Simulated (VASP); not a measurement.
LiF, 4 atoms in the cell. Symmetry: P6_3/mmc, No. 194, hexagonal system. The conventional cell has a = 3.329 Å, b = 3.329 Å, c = 4.096 Å, α = 90.00°, β = 90.00°, γ = 120.00°. Within 2.5 Å of Li (site symmetry -6m2) lie 5 F at 1.92 to 2.05 Å. Within 2.5 Å of F (site symmetry -6m2) lie 5 Li at 1.92 to 2.05 Å. 

```yaml
Program: VASP 6.6.1
Task: relaxation of cell and atoms
Functional: r2SCAN
Potentials_or_basis: VASP PAW PBE potentials, release 64 (Li_sv, F)
Cutoff: 600 eV
k_mesh: 12 × 12 × 6
Occupations: fermi-dirac, width 0.02 eV
Spin: no spin polarisation
Dipole_correction: no
Further_INCAR_settings: ALGO = Normal; EDIFF = 1e-07; IBRION = 2; EDIFFG = -0.005; NSW = 80; ISIF = 3
```

Potentials or basis: VASP PAW PBE potentials, release 64 (Li_sv, F).

Command:

```sh
$ cat potpaw_PBE.64/Li_sv/POTCAR potpaw_PBE.64/F/POTCAR > POTCAR
$ cp INCAR.step1 INCAR
$ mpirun -np 1 vasp_std > vasp.out
$ cp INCAR.step2 INCAR
$ mpirun -np 1 vasp_std > vasp.out
```

Hardware: 1 thread of Intel Xeon 8259CL, on a shared host.

**Question.** Estimate the wall time of this run.

**Answer.** Wall time 12 min on 1 thread of Intel Xeon 8259CL, on a shared host, peak memory 0.2 GiB. Counts: k points 76, ion steps 7.
